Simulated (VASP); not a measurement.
# Si (P2_1/m) in VASP: notebook

The runs below take Si through single point, with PBE.

Program: VASP 6.6.1. These are calculated values, not measurements. Logs are shortened: lines on timing, memory, paths and dates and some standing lists are left out, and cuts for length are marked.

**1. The cell of the first run**

The structure is monoclinic, space group P2_1/m (No. 11). Conventional cell: a = 3.751 Å, b = 6.365 Å, c = 3.885 Å, α = 90.00°, β = 118.27°, γ = 90.00°. Within 3.1 Å of Si (site symmetry 1) lie 4 Si at 2.33 to 2.42 Å.

**2. Single point, PBE (engineering shear strain xy -0.0400, strain +e along x and -e along y +0.0175)**

The input, INCAR:

```
SYSTEM = Si
ALGO = Normal ; EDIFF = 1E-7
ENCUT = 520 ; GGA = PE
ISIF = 2 ; ISMEAR = 0
LASPH = .TRUE. ; LCHARG = .FALSE.
LREAL = .FALSE. ; LWAVE = .FALSE.
NBANDS = 16 ; NELM = 60
PREC = Accurate ; SIGMA = 0.05
```

The input, KPOINTS:

```
k-points
0
G
  12 12 6
  0 0 0
```

The input, POSCAR:

```
Si
1.0
    3.9184761432     -0.0770216441      0.0000000000
   -2.0259407720      3.3152809804      0.0000000000
    0.0000000000      0.0000000000      6.3646810974
Si
4
Direct
    0.3333333333      0.6666666667      0.0629320729
    0.6666666667      0.3333333333      0.5629320729
    0.3333333333      0.6666666667      0.4370679271
    0.6666666667      0.3333333333      0.9370679271
```

Potentials or basis: VASP PAW PBE potentials, release 64 (Si).

Command:

```
cat potpaw_PBE.64/Si/POTCAR > POTCAR
mpirun -np 1 vasp_std > vasp.out
```

OUTCAR:

```text
SYSTEM = Si
   EDIFF = 1E-7
   ENCUT = 520
   GGA = PE
   ISIF = 2
   ISMEAR = 0
   LASPH = .TRUE.
   LREAL = .FALSE.
   NELM = 60
   PREC = Accurate

 ion  position               nearest neighbor table
   1  0.333  0.667  0.063-   4 2.33   4 2.35   3 2.38   4 2.42
   2  0.667  0.333  0.563-   3 2.33   3 2.35   4 2.38   3 2.42
   3  0.333  0.667  0.437-   2 2.33   2 2.35   1 2.38   2 2.42
   4  0.667  0.333  0.937-   1 2.33   1 2.35   2 2.38   1 2.42

  Warning from LATTYP: Monoclinic adjustment (A1->A3, A2->A1, A3->A2)!
  Warning from LATTYP: Got some problem with cell dimensions!
  Tried to take original basis but could not verify dimensions!
  LATTYP: Found a simple monoclinic cell.
 ALAT       =     3.7507350827
 B/A-ratio  =     1.6969156598
 C/A-ratio  =     1.0358758439
 COS(beta)  =    -0.4735956731

  Lattice vectors:

 A1 = (   1.8925353712,   3.2382593363,   0.0000000000)
 A2 = (   0.0000000000,   0.0000000000,   6.3646810974)
 A3 = (   2.0259407720,  -3.3152809804,   0.0000000000)

Analysis of symmetry for initial positions (statically):
=====================================================================
 Subroutine PRICEL returns:
 Original cell was already a primitive cell.

 Routine SETGRP: Setting up the symmetry group for a
 simple monoclinic supercell.

 Subroutine GETGRP returns: Found  4 space group operations
 (whereof  2 operations were pure point group operations)
 out of a pool of  4 trial point group operations.

The static configuration has the point symmetry S_2 .
 The point group associated with its full space group is C_2h.

Analysis of symmetry for dynamics (positions and initial velocities):
=====================================================================
 Subroutine PRICEL returns:
 Original cell was already a primitive cell.

 Routine SETGRP: Setting up the symmetry group for a
 simple monoclinic supercell.

 Subroutine GETGRP returns: Found  4 space group operations
 (whereof  2 operations were pure point group operations)
 out of a pool of  4 trial point group operations.

The dynamic configuration has the point symmetry S_2 .
 The point group associated with its full space group is C_2h.

 Subroutine INISYM returns: Found  4 space group operations
 (whereof  2 operations are pure point group operations),
 and found     1 'primitive' translations

----------------------------------------------------------------------------------------

[... 94 lines left out ...]
   ENCUT  =  520.0 eV  38.22 Ry    6.18 a.u.   7.29  7.22 11.83*2*pi/ulx,y,z
   NELM   =     60;   NELMIN=  2; NELMDL= -5     # of ELM steps
   EDIFF  = 0.1E-06   stopping-criterion for ELM
   LREAL  =      F    real-space projection
   EDIFFG = 0.1E-05   stopping-criterion for IOM
   NSW    =      0    number of steps for IOM
   IBRION =     -1    ionic relax: 0-MD 1-quasi-New 2-CG
   NFREE  =      0    steps in history (QN), initial steepest desc. (CG)
   ISIF   =      2    stress and relaxation
   ISYM   =      2    0-nonsym 1-usesym 2-fastsym
   POTIM  = 0.5000    time-step for ionic-motion
   TEBEG  =    0.0;   TEEND  =   0.0 temperature during run
   PSTRESS=    0.0 pullay stress
   NELECT =      16.0000    total number of electrons
   NUPDOWN=      -1.0000    fix difference up-down
   EMIN   =  10.00;   EMAX   =-10.00  energy-range for DOS
   EFERMI =   0.00;   METHOD = LEGACY
   ISMEAR =     0;   SIGMA  =   0.05  broadening in eV -4-tet -1-fermi 0-gaus
   EFERMI_NEDOS =   21; number of points for ismear=-14 and -15
   IALGO  =     38    algorithm
   IMIX   =      4    mixing-type and parameters
     AMIX     =   0.40;   BMIX     =  1.00
     AMIX_MAG =   1.60;   BMIX_MAG =  1.00
  volume/ion in A,a.u.               =      20.42       137.82
  Fermi-wavevector in a.u.,A,eV,Ry     =   0.950735  1.796629 12.298266  0.903897
  Thomas-Fermi vector in A             =   2.079140
   LORBIT       =      0    0 simple, 1 ext, 2 COOP (PROOUT), +10 PAW based schemes
   GGA     = PE    functional components
   LHFCALC =     F    Hartree Fock is set to
   AEXX    =    0.0000 exact exchange contribution
   IVDW    =     0    specifies the selected vdW correction
   LEPSILON=     F    determine dielectric tensor
   LRPA    =     F    only Hartree local field effects (RPA)
 non-spin polarized calculation
 Gauss-broadening in eV      SIGMA  =   0.05
  energy-cutoff  :      520.00
  volume of cell :       81.69
 maximum number of plane-waves:      2216
 NGX is ok and might be reduce to    30
   NGX = 15   NGY = 15   NGZ = 23

 number of electron      16.0000000 magnetization

 Free energy of the ion-electron system (eV)
  ---------------------------------------------------
  ext. energy  EPLUGINS =         0.00000000
  ---------------------------------------------------
  free energy    TOTEN  =       -21.59424654 eV

  energy without entropy =      -21.59422972  energy(sigma->0) =      -21.59423813

 E-fermi :   6.0464     XC(G=0):  -9.3276

 val. band max:        5.9881822955   @ k =   0.0000   0.0000   0.0000
 cond. band min:       6.1046855251   @ k =   0.0000   0.5000   0.0000
 fundamental gap:      0.1165032297
 Fermi energy:         6.0464271932

 k-point     1 :       0.0000    0.0000    0.0000
  band No.  band energies     occupation
      1      -6.2132      2.00000
      2      -3.9701      2.00000
      3      -1.2630      2.00000
      4       4.2430      2.00000
      5       4.5180      2.00000
      6       5.5367      2.00000
[... 433 lines left out ...]
      3      -1.7369      2.00000
      4       0.3095      2.00000
      5       1.2966      2.00000
      6       1.8638      2.00000
[... 8 lines left out ...]
     15      12.1369      0.00000
     16      12.3277      0.00000

 [... further k-points ...]
[... 5 lines left out ...]
  --------------------------------------------------------------------------------------
  -------------------------------------------------------------------------------------
  Total       -1.3864611      1.6450257     -0.0091069      1.7084864      0.0000000      0.0000000
  in kB      -27.1926945     32.2639281     -0.1786147     33.5085833      0.0000000      0.0000000
  external PRESSURE =       1.6308730 kB  Pullay stress =       0.0000000 kB

 VOLUME and BASIS-vectors are now :
 -----------------------------------------------------------------------------
  energy-cutoff  :      520.00
  volume of cell :       81.69
      direct lattice vectors                 reciprocal lattice vectors
     3.918476143 -0.077021644  0.000000000     0.258303899  0.157847375  0.000000000
    -2.025940772  3.315280980  0.000000000     0.006000997  0.305300718  0.000000000
     0.000000000  0.000000000  6.364681097     0.000000000  0.000000000  0.157117063

 POSITION                                       TOTAL-FORCE (eV/Angst)
 -----------------------------------------------------------------------------------
     -0.04447      2.18451      0.40054         0.264822     -0.260066      0.021448
      1.93700      1.05375      3.58288        -0.264822      0.260066      0.021448
     -0.04447      2.18451      2.78180         0.264822     -0.260066     -0.021448
      1.93700      1.05375      5.96414        -0.264822      0.260066     -0.021448
 -----------------------------------------------------------------------------------
    total drift:                                0.000000      0.000000     -0.000000

  FREE ENERGIE OF THE ION-ELECTRON SYSTEM (eV)
  ---------------------------------------------------
  free  energy   TOTEN  =       -21.5942465438 eV

  energy  without entropy=      -21.5942297241  energy(sigma->0) =      -21.59423813
```

OSZICAR:

```text
N       E                     dE             d eps       ncg     rms          rms(c)
DAV:   1     0.259403064982E+02    0.25940E+02   -0.59588E+03  9472   0.818E+02
DAV:   2    -0.200775535253E+02   -0.46018E+02   -0.41715E+02 13000   0.120E+02
DAV:   3    -0.219269294679E+02   -0.18494E+01   -0.18358E+01 12832   0.226E+01
DAV:   4    -0.219482148727E+02   -0.21285E-01   -0.21281E-01 11896   0.314E+00
DAV:   5    -0.219485956272E+02   -0.38075E-03   -0.38067E-03 12944   0.396E-01    0.674E+00
DAV:   6    -0.217029224198E+02    0.24567E+00   -0.10290E-01 11152   0.155E+00    0.409E+00
DAV:   7    -0.215914580223E+02    0.11146E+00   -0.21532E-01 11648   0.231E+00    0.256E-01
DAV:   8    -0.215936344511E+02   -0.21764E-02   -0.17160E-02 11400   0.713E-01    0.137E-01
DAV:   9    -0.215940551034E+02   -0.42065E-03   -0.75297E-04 13064   0.161E-01    0.923E-02
DAV:  10    -0.215942215567E+02   -0.16645E-03   -0.18580E-04 10976   0.683E-02    0.298E-02
DAV:  11    -0.215942438946E+02   -0.22338E-04   -0.35519E-05 12080   0.323E-02    0.156E-02
DAV:  12    -0.215942456822E+02   -0.17876E-05   -0.28449E-06 12376   0.928E-03    0.783E-03
DAV:  13    -0.215942464567E+02   -0.77452E-06   -0.13837E-06 11264   0.603E-03    0.204E-03
DAV:  14    -0.215942465438E+02   -0.87164E-07   -0.75212E-08 10488   0.167E-03
   1 F= -.21594247E+02 E0= -.21594238E+02  d E =-.168197E-04
```

stdout:

```text
POSCAR found type information on POSCAR Si
 POSCAR found :  1 types and       4 ions
 scaLAPACK will be used
 LDA part: xc-table for (Slater+PW92), standard interpolation
 POSCAR, INCAR and KPOINTS ok, starting setup
 FFT: planning ... GRIDC
 FFT: planning ... GRID_SOFT
 FFT: planning ... GRID
 WAVECAR not read
 entering main loop
```

Wall time 2.2 min (1 thread of Intel Xeon 6975P-C (Granite Rapids), shared host); peak memory 0.39 GiB.

Results:

| Item | Value |
| --- | --- |
| Free energy | -21.5942 eV |
| Pressure | 0.2 GPa |
| Largest force | 0.372 eV/Å |
| Band gap on the k mesh | 0.12 eV, indirect (least direct gap 0.70 eV) |

Forces on the atoms (eV/Å):
```
Si   0.265 -0.260  0.021
Si  -0.265  0.260  0.021
Si   0.265 -0.260 -0.021
Si  -0.265  0.260 -0.021
```

Stress tensor (GPa, compression positive):
```
-2.72  3.35  0.00
 3.35  3.23  0.00
 0.00  0.00 -0.02
```

Caveat: the cell differs from its parent crystal (engineering shear strain xy -0.0400, strain +e along x and -e along y +0.0175). A k mesh can miss the band edges.

(Continued in part 2 of 2.)
